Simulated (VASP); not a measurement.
# SiO2 (Imma) in VASP: a series of runs, part 2 of 3

VASP 6.6.1.

## (3) Single point, PBEsol

This run uses another cell than the first one, of 18.74 Å³/atom.

File INCAR:

```
PREC = Accurate
ENCUT = 520
EDIFF = 1E-6
ISMEAR = -1
SIGMA = 0.05
LREAL = F
LASPH = T
NELM = 80
ALGO = Normal
ISIF = 2
LWAVE = F
LCHARG = F
GGA = PS
NBANDS = 44
```

File KPOINTS:

```
Automatic mesh
0
Gamma
  5 5 5
```

File POSCAR:

```
SiO2
1.0
   -2.6320043987      4.7948215971      4.4557159264
    2.6320043987     -4.7948215971      4.4557159264
    2.6320043987      4.7948215971     -4.4557159264
Si O
4 8
Direct
    0.2600242514      0.8448075799      0.4152166714
    0.0704090915      0.1551924201      0.9152166714
    0.7399757486      0.1551924201      0.5847833286
    0.9295909085      0.8448075799      0.0847833286
    0.5000000000      0.0000000000      0.5000000000
    0.0000000000      0.0000000000      0.0000000000
    0.7923417796      0.0000000000      0.2923417796
    0.2076582204      0.5000000000      0.2076582204
    0.2076582204      0.0000000000      0.7076582204
    0.7923417796      0.5000000000      0.7923417796
    0.8684161514      0.1184161514      0.7500000000
    0.1315838486      0.8815838486      0.2500000000
```

Potentials or basis: VASP PAW PBE potentials, release 64 (Si, O).

The run is started by

```
$ cat potpaw_PBE.64/Si/POTCAR potpaw_PBE.64/O/POTCAR > POTCAR
$ mpirun -np 1 vasp_std > vasp.out
```

OUTCAR:

```text
PREC = Accurate
   ENCUT = 520
   EDIFF = 1E-6
   ISMEAR = -1
   LREAL = F
   LASPH = T
   NELM = 80
   ISIF = 2
   GGA = PS

 ion  position               nearest neighbor table
   1  0.260  0.845  0.415-   5 1.60   8 1.62   9 1.62  12 1.62   2 3.13   2 3.13
   2  0.070  0.155  0.915-   6 1.60   8 1.62   9 1.62  11 1.62   1 3.13   1 3.13
   3  0.740  0.155  0.585-   5 1.60  10 1.62   7 1.62  11 1.62   4 3.13   4 3.13
   4  0.930  0.845  0.085-   6 1.60  10 1.62   7 1.62  12 1.62   3 3.13   3 3.13
   5  0.500  0.000  0.500-   1 1.60   3 1.60
   6  0.000  0.000  0.000-   2 1.60   4 1.60
   7  0.792  0.000  0.292-   4 1.62   3 1.62
   8  0.208  0.500  0.208-   1 1.62   2 1.62
   9  0.208  0.000  0.708-   2 1.62   1 1.62
  10  0.792  0.500  0.792-   3 1.62   4 1.62
  11  0.868  0.118  0.750-   2 1.62   3 1.62
  12  0.132  0.882  0.250-   4 1.62   1 1.62

  LATTYP: Found a body centered orthorhombic cell.
 ALAT       =     5.2640087974
 B/A-ratio  =     1.6928983586
 C/A-ratio  =     1.8217376838
[... 215 lines left out ...]
      4     -19.5863      2.00000
      5     -19.0188      2.00000
      6     -18.9692      2.00000
[... 1117 lines left out ...]
     43       8.9156      0.00000
     44       9.3826      0.00000

 [... further k-points ...]

------------------------ aborting loop because EDIFF is reached ----------------------------------------

  FORCE on cell =-STRESS in cart. coord.  units (eV):
  Direction    XX          YY          ZZ          XY          YZ          ZX
  --------------------------------------------------------------------------------------
  -------------------------------------------------------------------------------------
  Total        0.6192768      0.5077318      0.5707495      0.0000000     -0.0000000      0.0000000
  in kB        4.4112213      3.6166663      4.0655525      0.0000000     -0.0000000      0.0000000
  external PRESSURE =       4.0311467 kB  Pullay stress =       0.0000000 kB

 VOLUME and BASIS-vectors are now :
 -----------------------------------------------------------------------------
  energy-cutoff  :      520.00
  volume of cell :      224.92
      direct lattice vectors                 reciprocal lattice vectors
    -2.632004399  4.794821597  4.455715926     0.000000000  0.104279167  0.112215412
     2.632004399 -4.794821597  4.455715926     0.189969287  0.000000000  0.112215412
     2.632004399  4.794821597 -4.455715926     0.189969287  0.104279167  0.000000000

 POSITION                                       TOTAL-FORCE (eV/Angst)
 -----------------------------------------------------------------------------------
      2.63200     -0.81304      3.07273         0.000000      0.045213      0.028719
      2.63200      3.98178     -3.07273         0.000000      0.045213     -0.028719
      0.00000      5.60786      1.38299        -0.000000     -0.045213     -0.028719
     -0.00000      0.81304      7.52845        -0.000000     -0.045213      0.028719
      0.00000      4.79482      0.00000         0.000000     -0.000000      0.000000
      0.00000      0.00000      0.00000         0.000000     -0.000000      0.000000
     -1.31600      5.20086      2.22786         0.000000     -0.007766     -0.000000
      1.31600     -0.40604      2.22786        -0.000000      0.007766      0.000000
      1.31600      4.38878     -2.22786        -0.000000      0.007766      0.000000
      1.31600      5.20086      2.22786         0.000000     -0.007766     -0.000000
      0.00000      7.19223      1.05526         0.000000     -0.000000     -0.005289
      2.63200     -2.39741      3.40046         0.000000     -0.000000      0.005289
 -----------------------------------------------------------------------------------
    total drift:                               -0.000001      0.000000      0.000000

  FREE ENERGIE OF THE ION-ELECTRON SYSTEM (eV)
  ---------------------------------------------------
  free  energy   TOTEN  =       -98.6192970061 eV

  energy  without entropy=      -98.6192970061  energy(sigma->0) =      -98.61929701
```

stdout:

```text
POSCAR found type information on POSCAR SiO
 POSCAR found :  2 types and      12 ions
 scaLAPACK will be used
 -----------------------------------------------------------------------------
|                                                                             |
|                                                                             |
|     You enforced a specific xc type in the INCAR file but a different       |
|     I HOPE YOU KNOW WHAT YOU ARE DOING!                                     |
|                                                                             |
 -----------------------------------------------------------------------------

 LDA part: xc-table for (Slater+PW92), standard interpolation
 POSCAR, INCAR and KPOINTS ok, starting setup
 FFT: planning ... GRIDC
 FFT: planning ... GRID_SOFT
 FFT: planning ... GRID
 WAVECAR not read
 entering main loop
```

It took 4.4 min on 1 thread of Intel Xeon 6975P-C (Granite Rapids), shared host; peak memory 0.46 GiB.

Results:

| Quantity | Value |
| --- | --- |
| Free energy | -98.6193 eV |
| Pressure | 0.4 GPa |
| Largest force | 0.054 eV/Å |
| Band gap on the k mesh | 5.50 eV |

Forces in eV/Å, atoms in the order of the input:
```
Si   0.000  0.045  0.029
Si   0.000  0.045 -0.029
Si   0.000 -0.045 -0.029
Si   0.000 -0.045  0.029
O    0.000  0.000  0.000
O    0.000  0.000  0.000
O    0.000 -0.008  0.000
O    0.000  0.008  0.000
O    0.000  0.008  0.000
O    0.000 -0.008  0.000
O    0.000  0.000 -0.005
O    0.000  0.000  0.005
```

Caveat: the PAW data sets were made with another functional, which shifts forces and pressure a little. A k mesh can miss the band edges.

(Continued in part 3 of 3.)
